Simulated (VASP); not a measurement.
Write the native input for VASP 6.6.1 that does the following.

```yaml
Task: single point
Functional: LDA
Potentials_or_basis: VASP PAW LDA potentials, release 64 (Mg, S)
Cutoff: 600 eV
k_mesh: 6 × 6 × 6
Occupations: gaussian, width 0.02 eV
Spin: no spin polarisation
Dipole_correction: no
Further_INCAR_settings: ALGO = Normal; EDIFF = 1e-06; NBANDS = 11
```

The structure of MgS lies in POSCAR:

```
MgS
1.0
    0.0000000000      2.5392929386      2.5785876537
    2.5392929386      0.0000000000      2.5785876537
    2.5392929386      2.5392929386      0.0000000000
Mg S
1 1
Direct
    0.0000000000      0.0000000000      0.0000000000
    0.5000000000      0.5000000000      0.5000000000
```

This cell differs from its parent crystal: strained cell.

One way to write it, as run:

INCAR

```
SYSTEM = MgS
PREC = Accurate ; ENCUT = 600
EDIFF = 1E-6 ; ISMEAR = 0
SIGMA = 0.02 ; LREAL = .FALSE.
LASPH = .TRUE. ; NELM = 120
ALGO = Normal ; ISIF = 2
LWAVE = .FALSE. ; LCHARG = .TRUE.
GGA = CA ; LELF = .TRUE.
LVHAR = .TRUE. ; NBANDS = 11
GGA_COMPAT = .FALSE.
```

KPOINTS

```
Automatic mesh
0
G
  6 6 6
  0 0 0
```

Potentials or basis: VASP PAW LDA potentials, release 64 (Mg, S).

Launch:

```sh
$ cat potpaw_LDA.64/Mg/POTCAR potpaw_LDA.64/S/POTCAR > POTCAR
$ mpirun -np 1 vasp_std > vasp.out
```

Results of the run:

```json
{"Pressure": "0.7 GPa", "Band gap on the k mesh": "2.60 eV (least direct gap 3.91 eV)"}
```

Caveat: the cell differs from its parent crystal (strained cell).

It used 14 s of CPU time on 1 thread of Intel(R) Xeon(R) Processor (Emerald Rapids) (shared host).
